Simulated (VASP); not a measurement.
Crystal: Sr.

```
CELL_PARAMETERS angstrom
3.30157 0.00000 0.00000
-1.65079 2.85925 0.00000
0.00000 0.00000 5.39199
ATOMIC_POSITIONS crystal
Sr 0.33333 0.66667 0.25000
Sr 0.66667 0.33333 0.75000
```

This isn't the form of Sr at room conditions, which is fcc.

```yaml
Program: VASP 6.6.1
Task: relaxation of cell and atoms
Functional: PBEsol
Potentials_or_basis: VASP PAW PBE potentials, release 64 (Sr_sv)
Cutoff: 600 eV
k_mesh: 6 × 6 × 4
Occupations: gaussian, width 0.1 eV
Spin: no spin polarisation
```

At the start: pressure 23.7 GPa; volume 25.45 Å³/atom.

**Question.** How do energy, volume and symmetry change on relaxing?

**Answer.** Over 5 steps the energy falls by 1246.9 meV/atom and the volume is 52.89 Å³/atom (+107.8 %); space group P6_3/mmc (No. 194, to 0.1 Å) before and after.

The path:
```
step  energy change (eV)  largest force (eV/Å)  pressure (GPa)  volume (Å³)
   1              0.0000                0.0000           23.71        50.90
   2             -1.8401                0.0000            3.34        83.99
   3             -2.4652                0.0000            1.15        96.33
   4             -2.3832                0.0000           -1.61       124.52
   5             -2.4938                0.0000           -0.11       105.79
```

Final structure:
```xyz
2
Lattice="4.2354 0.0000 0.0000 -2.1177 3.6680 0.0000 0.0000 0.0000 6.8094" Properties=species:S:1:pos:R:3 pbc="T T T"
Sr    0.0000    2.4453    1.7024
Sr    2.1177    1.2227    5.1071
```

Caveat: the k points lie up to 0.29 Å⁻¹ apart in the final cell; the volume moved by over 15 % at a fixed basis, so the end points are rough; the PAW data sets were made with another functional, which shifts forces and pressure a little.

The PBEsol cell relaxation behind this (2 atoms in its input) took 2.8 min on one MPI rank of Intel Xeon 6975P-C (Granite Rapids). Launch command: `mpirun -np 1 vasp_std > vasp.out`. The host was shared, so the time is rough.
